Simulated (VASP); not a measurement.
A run of VASP 6.6.1 is set up as follows.

INCAR

```
SYSTEM = DyO
  ALGO = Normal
  EDIFF = 1E-6
  ENCUT = 600
  GGA = CA
  GGA_COMPAT = .False.
  ISIF = 2
  ISMEAR = 0
  ISPIN = 2
  LASPH = .True.
  LCHARG = .False.
  LDAU = .True.
  LDAUJ = 0 0
  LDAUL = 3 -1
  LDAUPRINT = 1
  LDAUTYPE = 2
  LDAUU = 1 0
  LMAXMIX = 6
  LORBIT = 11
  LREAL = .False.
  LWAVE = .False.
  MAGMOM = 5.57 0.06
  NBANDS = 24
  NELM = 200
  NUPDOWN = 5.5
  PREC = Accurate
  SIGMA = 0.05
```

The input KPOINTS:

```
k-points
0
Gamma
  7 7 7
  0 0 0
```

File POSCAR:

```
DyO
1.0
    2.7706558700      0.0000000000      0.0000000000
    0.0000000000      2.7706558700      0.0000000000
    0.0000000000      0.0000000000      2.7706558700
Dy O
1 1
Direct
    0.0000000000      0.0000000000      0.0000000000
    0.5000000000      0.5000000000      0.5000000000
```

Potentials or basis: VASP PAW PBE potentials, release 64 (Dy, O).

Launch:

```sh
$ cat potpaw_PBE.64/Dy/POTCAR potpaw_PBE.64/O/POTCAR > POTCAR
$ mpirun -np 1 vasp_std > vasp.out
```

(1) Predict the pressure.

Results:

(1) 33.1 GPa.

Caveat: the magnetic or orbital state may not be the lowest; the cell stands under pressure; the PAW data sets were made with another functional, which shifts forces and pressure a little; the total moment is fixed, so each spin has its own Fermi level and the state may be an excited one.

The LDA+U single point behind this (2 atoms in its input) took 24 s (wall time) on one MPI rank of Intel Xeon 8481C. The host was shared with other jobs, which can slow a run.
